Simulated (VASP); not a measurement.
A run of VASP 6.6.1 is set up as follows.

File INCAR:

```
SYSTEM = NbTe
ALGO = Normal
EDIFF = 1E-8
ENCUT = 600
GGA = PE
IBRION = 6
ISIF = 3
ISMEAR = -1
LASPH = .True.
LCHARG = .False.
LREAL = .False.
LWAVE = .False.
NELM = 80
NFREE = 2
NSW = 1
POTIM = 0.015
PREC = Accurate
SIGMA = 0.05
```

The input KPOINTS:

```
k-points
0
Gamma
  6 6 5
  0 0 0
```

The input POSCAR:

```
NbTe
1.0
    3.7029743866      0.0000000000      0.0000000000
   -1.8514871933      3.2068698884      0.0000000000
    0.0000000000      0.0000000000      3.6942110000
Te Nb
1 1
Direct
    0.6666666667      0.3333333333      0.0000000000
    0.0000000000      0.0000000000      0.5000000000
```

Potentials or basis: VASP PAW PBE potentials, release 64 (Te, Nb_sv).

The run is started by

```bash
$ cat potpaw_PBE.64/Te/POTCAR potpaw_PBE.64/Nb_sv/POTCAR > POTCAR
$ mpirun -np 1 vasp_std > vasp.out
```

What does it give for the Voigt bulk modulus?

118 GPa.

What does it give for the highest phonon frequency at Γ, LO-TO splitting left out?

224 cm⁻¹.

Clamped-ion elastic tensor (GPa):
```
177  53  93   0   0   0
 53 177  93   0   0   0
 93  93 234   0   0   0
  0   0   0  85   0   0
  0   0   0   0  85   0
  0   0   0   0   0  62
```

On the elastic constants: the cell is under a tension of 0.73 GPa (a pressure of −0.73 GPa), the mean of the first three numbers on the first "in kB" line of OUTCAR. By the convention of its IBRION = 6 tables, VASP leaves the pressure out of the nine constants of the upper-left block (C11, C12, …, C33). The slopes of stress against strain, which give the moduli and decide stability, include it. So 0.73 GPa was taken from those nine, and the others, such as C44, are unchanged. That makes C11 162 GPa in place of 163, and the Voigt bulk modulus 118 GPa in place of 119.

Timing: the PBE elastic-constant run behind this (2 atoms in its input) took 14 min of wall time on one MPI rank of Intel Xeon 8259CL. The host was shared with other jobs, which can slow a run.
